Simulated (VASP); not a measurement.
Be4AlFe: single point with LDA

Crystal: Be4AlFe.

```xyz
6
Lattice="4.2218 0.0000 0.0000 2.1109 3.6562 0.0000 2.1109 1.2187 3.4471" Properties=species:S:1:pos:R:3 pbc="T T T"
Be    6.3327    3.6562    1.2729
Be    6.3327    2.4189    3.0228
Be    5.2612    4.2749    3.0228
Be    7.4043    4.2749    3.0228
Al    4.2218    2.4375    1.7236
Fe    2.1109    1.2187    0.8618
```

```
Program             : VASP 6.6.1
Task                : single point
Functional          : LDA
Potentials or basis : VASP PAW LDA potentials, release 64 (Be, Al, Fe)
Cutoff              : 600 eV
k mesh              : 3 × 3 × 3
Occupations         : fermi-dirac, width 0.1 eV
Spin                : collinear spin, ferromagnetic start
Starting moments    : [0.0, 0.0, 0.0, 0.0, 0.0, 2.4] μB
```

| Item | Value |
| --- | --- |
| Pressure | -5.6 GPa |
| Largest force | 0.030 eV/Å |
| Net moment | 0.72 μB per cell |
| Site moments | Be +0.01; Al -0.00; Fe +0.65 μB |
| Valence electrons inside the program's atomic spheres | Be 1.25; Al 0.82; Fe 7.42 |

Forces in eV/Å, atoms in the order of the input:
```
Be   0.000  0.000 -0.030
Be   0.000 -0.029  0.010
Be  -0.025  0.014  0.010
Be   0.025  0.014  0.010
Al   0.000  0.000  0.000
Fe   0.000  0.000  0.000
```

Levels at points of the mesh, in eV from the Fermi level:
Spin up:
```csv
k point,band 6,band 7,band 8,band 9,band 10,band 11,band 12,band 13,band 14,band 15
"(0.00, 0.00, 0.00)",-1.91,-1.91,0.18,0.18,0.18,3.12,3.56,3.56,3.56,4.18
```
Spin down:
| k point | band 7 | band 8 | band 9 | band 10 | band 11 | band 12 |
| --- | --- | --- | --- | --- | --- | --- |
| (0.00, 0.00, 0.00) | -1.55 | 0.40 | 0.40 | 0.40 | 3.19 | 3.79 |

It took 20 s on 1 thread of AMD EPYC 7R13 Processor (Zen 3) (shared host), peak memory 0.16 GiB.

Caveat: the k points lie up to 0.61 Å⁻¹ apart.
